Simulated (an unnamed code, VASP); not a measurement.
## One calculation of BN, two programs

```
B N
1.0
     2.34655    0.00000    0.00000
    -1.17327    2.03217    0.00000
     0.00000    0.00000    6.42790
B N
2 2
Direct
  0.33333 0.66667 0.25000
  0.66667 0.33333 0.75000
  0.33333 0.66667 0.75000
  0.66667 0.33333 0.25000
```

Alike in both runs: task single point; functional LDA; k mesh 12 × 12 × 4; occupations gaussian, width 0.05 eV; no spin polarisation.

```csv
,VASP,unnamed code
version,VASP 6.6.1,unnamed code
potentials or method,"VASP PAW LDA potentials, release 64 (B, N), cutoff 520 eV","scalar-relativistic, plane waves, PAW"
valence electrons in the cell,16,16
```

```csv
,VASP,unnamed code,unnamed code less VASP
gap on the k mesh at the Fermi level (eV),4.29,4.30,+0.016
least direct gap on the mesh (eV),4.88,4.89,+0.017
```

LDA's correlation is that of Perdew and Zunger in VASP and of Perdew and Wang (1992) in the unnamed code.

Run times:

|  | VASP | unnamed code |
| --- | --- | --- |
| wall time | not given | 0.97 s |
| run on | 1 core | 1 thread |
| processor | Intel Xeon 6975P-C (Granite Rapids) | Intel Xeon 6975P-C (Granite Rapids) |
| launch command | `mpirun -np 1 vasp_std > vasp.out` | `dft run input.yaml --threads 1 --pin off --max-ram 2048MiB --backend cpu --events-out ev --progress --plain --runs-dir out` |

Each run was timed once on a host shared with other jobs, which can slow it. A time includes anything else that the run computed. The unnamed code was a development build.
